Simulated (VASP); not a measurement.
# Ga2P2H in VASP: further runs, part 2 of 2

VASP 6.6.1. Earlier steps stand in the parts before.

## Step 3: Single point, PBE+D3(BJ)

INCAR reads:

```
PREC = Accurate
ENCUT = 400
EDIFF = 1E-6
ISMEAR = 0
SIGMA = 0.05
LREAL = F
LASPH = T
NELM = 120
ALGO = Normal
ISIF = 2
LWAVE = F
LCHARG = T
LDIPOL = T
IDIPOL = 3
DIPOL = 0.5 0.5 0.235
GGA = PE
IVDW = 12
LELF = T
LVHAR = T
LVACPOTAV = T
NBANDS = 48
GGA_COMPAT = F
NELMDL = -8
```

KPOINTS reads:

```
regular mesh
0
Gamma
  6 6 1
```

POSCAR reads:

```
Ga2P2H
1.0
    7.7624158695      0.0000000000      0.0000000000
   -3.8812079347      6.7224493377      0.0000000000
    0.0000000000      0.0000000000     18.3968054313
Ga P H
4 4 2
Direct
    0.1666666667      0.3333333333      0.2389983113
    0.1666666667      0.8333333333      0.2389983113
    0.6666666667      0.3333333333      0.2389983113
    0.6666666667      0.8333333333      0.2389983113
    0.3333333333      0.1666666667      0.2174290539
    0.3333333333      0.6666666667      0.2174290539
    0.8333333333      0.1666666667      0.2174290539
    0.8333333333      0.6666666667      0.2174290539
    0.4168829735      0.5831170265      0.2634590799
    0.5831170265      0.4168829735      0.2634590799
```

Potentials or basis: VASP PAW PBE potentials, release 64 (Ga_d, P, H).

The run is started by

```bash
cat potpaw_PBE.64/Ga_d/POTCAR potpaw_PBE.64/P/POTCAR potpaw_PBE.64/H/POTCAR > POTCAR
mpirun -np 1 vasp_std > vasp.out
```

OUTCAR:

```text
PREC = Accurate
   ENCUT = 400
   EDIFF = 1E-6
   ISMEAR = 0
   LREAL = F
   LASPH = T
   NELM = 120
   ISIF = 2
   GGA = PE
   IVDW = 12
   NELMDL = -8
 IVDW          = 12

 ion  position               nearest neighbor table
   1  0.167  0.333  0.239-   5 2.28   6 2.28   7 2.28
   2  0.167  0.833  0.239-   6 2.28   5 2.28   8 2.28
   3  0.667  0.333  0.239-  10 1.21   7 2.28   8 2.28   5 2.28
   4  0.667  0.833  0.239-   8 2.28   7 2.28   6 2.28
   5  0.333  0.167  0.217-   1 2.28   2 2.28   3 2.28
   6  0.333  0.667  0.217-   9 1.41   2 2.28   1 2.28   4 2.28
   7  0.833  0.167  0.217-   3 2.28   4 2.28   1 2.28
   8  0.833  0.667  0.217-   4 2.28   3 2.28   2 2.28
   9  0.417  0.583  0.263-   6 1.41
  10  0.583  0.417  0.263-   3 1.21

  LATTYP: Found a hexagonal cell.
 ALAT       =     7.7624158695
 C/A-ratio  =     2.3699845178

  Lattice vectors:

 A1 = (   7.7624158695,   0.0000000000,   0.0000000000)
 A2 = (  -3.8812079347,   6.7224493377,   0.0000000000)
 A3 = (   0.0000000000,   0.0000000000,  18.3968054313)

Analysis of symmetry for initial positions (statically):
=====================================================================
 Subroutine PRICEL returns:
 Original cell was already a primitive cell.

 Routine SETGRP: Setting up the symmetry group for a
 hexagonal supercell.

 Subroutine GETGRP returns: Found  2 space group operations
 (whereof  2 operations were pure point group operations)
 out of a pool of 24 trial point group operations.

The static configuration has the point symmetry C_1h.

Analysis of symmetry for dynamics (positions and initial velocities):
=====================================================================
 Subroutine PRICEL returns:
 Original cell was already a primitive cell.

 Routine SETGRP: Setting up the symmetry group for a
 hexagonal supercell.

 Subroutine GETGRP returns: Found  2 space group operations
 (whereof  2 operations were pure point group operations)
 out of a pool of 24 trial point group operations.

The dynamic configuration has the point symmetry C_1h.

 Subroutine INISYM returns: Found  2 space group operations
 (whereof  2 operations are pure point group operations),
 and found     1 'primitive' translations

----------------------------------------------------------------------------------------

                                     Primitive cell

  volume of cell :     959.9903

  direct lattice vectors                    reciprocal lattice vectors
     7.762415869  0.000000000  0.000000000     0.128825873  0.074377652  0.000000000
    -3.881207935  6.722449338  0.000000000     0.000000000  0.148755305  0.000000000
     0.000000000  0.000000000 18.396805431     0.000000000  0.000000000  0.054357263

  length of vectors
     7.762415869  7.762415869 18.396805431     0.148755305  0.148755305  0.054357263

  position of ions in fractional coordinates (direct lattice)
     0.166666667  0.333333333  0.238998311
     0.166666667  0.833333333  0.238998311
     0.666666667  0.333333333  0.238998311
     0.666666667  0.833333333  0.238998311
     0.333333333  0.166666667  0.217429054
[... 61 lines left out ...]
   number of dos      NEDOS =    301   number of ions     NIONS =     10
   total plane-waves  NPLWV = 349920
   dimension x,y,z NGX =    54 NGY =   54 NGZ =  120
   dimension x,y,z NGXF=   108 NGYF=  108 NGZF=  240
   ions per type =               4   4   2
   NGX,Y,Z   is equivalent  to a cutoff of  11.57, 11.57, 10.84 a.u.
   NGXF,Y,Z  is equivalent  to a cutoff of  23.13, 23.13, 21.69 a.u.
 SYSTEM =  unknown system
   PREC   = accura    normal or accurate (medium, high low for compatibility)
   ISTART =      0    job   : 0-new  1-cont  2-samecut
   ICHARG =      2    charge: 1-file 2-atom 10-const
   ISPIN  =      1    spin polarized calculation?
   LNONCOLLINEAR =      F non collinear calculations
   LSORBIT =      F    spin-orbit coupling
   LASPH  =      T    aspherical Exc in radial PAW
   ENCUT  =  400.0 eV  29.40 Ry    5.42 a.u.  12.66 12.66 30.00*2*pi/ulx,y,z
   NELM   =    120;   NELMIN=  2; NELMDL= -8     # of ELM steps
   EDIFF  = 0.1E-05   stopping-criterion for ELM
   LREAL  =      F    real-space projection
   EDIFFG = 0.1E-04   stopping-criterion for IOM
   NSW    =      0    number of steps for IOM
   IBRION =     -1    ionic relax: 0-MD 1-quasi-New 2-CG
   NFREE  =      0    steps in history (QN), initial steepest desc. (CG)
   ISIF   =      2    stress and relaxation
   ISYM   =      2    0-nonsym 1-usesym 2-fastsym
   POTIM  = 0.5000    time-step for ionic-motion
   TEBEG  =    0.0;   TEEND  =   0.0 temperature during run
   PSTRESS=    0.0 pullay stress
   NELECT =      74.0000    total number of electrons
   NUPDOWN=      -1.0000    fix difference up-down
   EMIN   =  10.00;   EMAX   =-10.00  energy-range for DOS
   EFERMI =   0.00;   METHOD = LEGACY
   ISMEAR =     0;   SIGMA  =   0.05  broadening in eV -4-tet -1-fermi 0-gaus
   EFERMI_NEDOS =   21; number of points for ismear=-14 and -15
   IALGO  =     38    algorithm
   IMIX   =      4    mixing-type and parameters
     AMIX     =   0.40;   BMIX     =  1.00
     AMIX_MAG =   1.60;   BMIX_MAG =  1.00
  volume/ion in A,a.u.               =      96.00       647.83
  Fermi-wavevector in a.u.,A,eV,Ry     =   0.696728  1.316625  6.604670  0.485430
  Thomas-Fermi vector in A             =   1.779858
   LORBIT       =      0    0 simple, 1 ext, 2 COOP (PROOUT), +10 PAW based schemes
   GGA     = PE    functional components
   LHFCALC =     F    Hartree Fock is set to
   AEXX    =    0.0000 exact exchange contribution
   IVDW    =    12    specifies the selected vdW correction
   LEPSILON=     F    determine dielectric tensor
   LRPA    =     F    only Hartree local field effects (RPA)
 non-spin polarized calculation
 Gauss-broadening in eV      SIGMA  =   0.05
  energy-cutoff  :      400.00
  volume of cell :      959.99
 maximum number of plane-waves:     17480
 NGX is ok and might be reduce to    54
   NGX = 25   NGY = 25   NGZ = 61

 dipolmoment           0.000000      0.000000      0.000001 electrons x Angstroem

 number of electron      73.9999946 magnetization

 dipolmoment           0.000000      0.000000     -0.231807 electrons x Angstroem

 Free energy of the ion-electron system (eV)
  ---------------------------------------------------
  ext. energy  EPLUGINS =         0.00000000
  ---------------------------------------------------
  free energy    TOTEN  =       -33.73332870 eV

  energy without entropy =      -33.73078195  energy(sigma->0) =      -33.73205533

 E-fermi :  -2.0126     XC(G=0):  -2.4092

 val. band max:       -2.0457245351   @ k =  -0.1667   0.1667   0.0000
 cond. band min:      -2.0065538426   @ k =   0.0000   0.0000   0.0000
 fundamental gap:      0.0391706925
 Fermi energy:        -2.0126071891

 k-point     1 :       0.0000    0.0000    0.0000
  band No.  band energies     occupation
      1     -18.8542      2.00000
      2     -18.4386      2.00000
      3     -18.2620      2.00000
      4     -18.2317      2.00000
      5     -18.2089      2.00000
      6     -18.1881      2.00000
[... 652 lines left out ...]
     47       1.5048      0.00000
     48       1.7704      0.00000

------------------------ aborting loop because EDIFF is reached ----------------------------------------

 Edisp (eV)   -1.16544

 E8    (eV) :    -0.5097

  FORCE on cell =-STRESS in cart. coord.  units (eV):
  Direction    XX          YY          ZZ          XY          YZ          ZX
  --------------------------------------------------------------------------------------
  -------------------------------------------------------------------------------------
  Total      12.09151    14.10188     4.16118     1.74103     1.91579    -3.31827
  in kB      20.18015    23.53536     6.94480     2.90570     3.19737    -5.53803
  external pressure =       16.89 kB  Pullay stress =        0.00 kB

 VOLUME and BASIS-vectors are now :
 -----------------------------------------------------------------------------
  energy-cutoff  :      400.00
  volume of cell :      959.99
      direct lattice vectors                 reciprocal lattice vectors
     7.762415869  0.000000000  0.000000000     0.128825873  0.074377652  0.000000000
    -3.881207935  6.722449338  0.000000000     0.000000000  0.148755305  0.000000000
     0.000000000  0.000000000 18.396805431     0.000000000  0.000000000  0.054357263

 POSITION                                       TOTAL-FORCE (eV/Angst)
 -----------------------------------------------------------------------------------
      0.00000      2.24082      4.39681        -0.466262     -1.401574     -0.228702
     -1.94060      5.60204      4.39681        -1.135282      0.655456     -0.143333
      3.88121      2.24082      4.39681         8.712407     -5.030110     -3.749437
      1.94060      5.60204      4.39681         0.980668      1.104582     -0.228702
      1.94060      1.12041      4.00000        -0.458286     -1.394696     -0.722447
     -0.00000      4.48163      4.00000        -0.563717      0.325462     -1.615014
      5.82181      1.12041      4.00000        -0.338735      0.195569      0.037239
      3.88121      4.48163      4.00000         0.978699      1.094235     -0.722447
      0.97282      3.91997      4.84681         0.788499     -0.455240      1.775831
      2.90839      2.80247      4.84681        -8.497989      4.906316      5.597011
 -----------------------------------------------------------------------------------
    total drift:                                0.000239     -0.000135     -0.006384

  FREE ENERGIE OF THE ION-ELECTRON SYSTEM (eV)
  ---------------------------------------------------
  free  energy   TOTEN  =       -34.8987707091 eV

  energy  without entropy=      -34.8962239608  energy(sigma->0) =      -34.89749733

 vacuum level on the upper side and lower side of the slab         1.260         2.063
```

Wall time 21 min (1 thread of Oxide Virtual Turin-like, shared host); peak memory 0.89 GiB.

What came out:

| Property | Result |
| --- | --- |
| Free energy | -34.8988 eV |
| Largest force | 11.297 eV/Å |
| Band gap on the k mesh | zero (bands 37 and 38 overlap by 0.41 eV) |
| Dispersion energy per atom | -0.117 eV |

Forces on the atoms (eV/Å):
```
Ga  -0.466 -1.402 -0.229
Ga  -1.135  0.655 -0.143
Ga   8.712 -5.030 -3.749
Ga   0.981  1.105 -0.229
P   -0.458 -1.395 -0.722
P   -0.564  0.325 -1.615
P   -0.339  0.196  0.037
P    0.979  1.094 -0.722
H    0.788 -0.455  1.776
H   -8.498  4.906  5.597
```

Levels at points of the mesh, in eV from the Fermi level:
| k point | band 33 | band 34 | band 35 | band 36 | band 37 | band 38 | band 39 | band 40 | band 41 | band 42 |
| --- | --- | --- | --- | --- | --- | --- | --- | --- | --- | --- |
| (0.00, 0.00, 0.00) | -2.87 | -2.29 | -2.14 | -2.11 | -1.04 | -0.27 | 0.01 | 0.20 | 0.25 | 0.90 |
| (0.50, 0.00, 0.00) | -3.22 | -3.10 | -2.54 | -2.16 | 0.13 | 0.44 | 0.82 | 1.02 | 1.37 | 1.70 |
| (0.50, 0.50, 0.00) | -3.36 | -2.99 | -2.55 | -2.13 | -1.05 | -0.15 | 0.76 | 0.90 | 1.66 | 2.08 |

The gap in the log of VASP goes by the Fermi energy; the results here count the filled bands.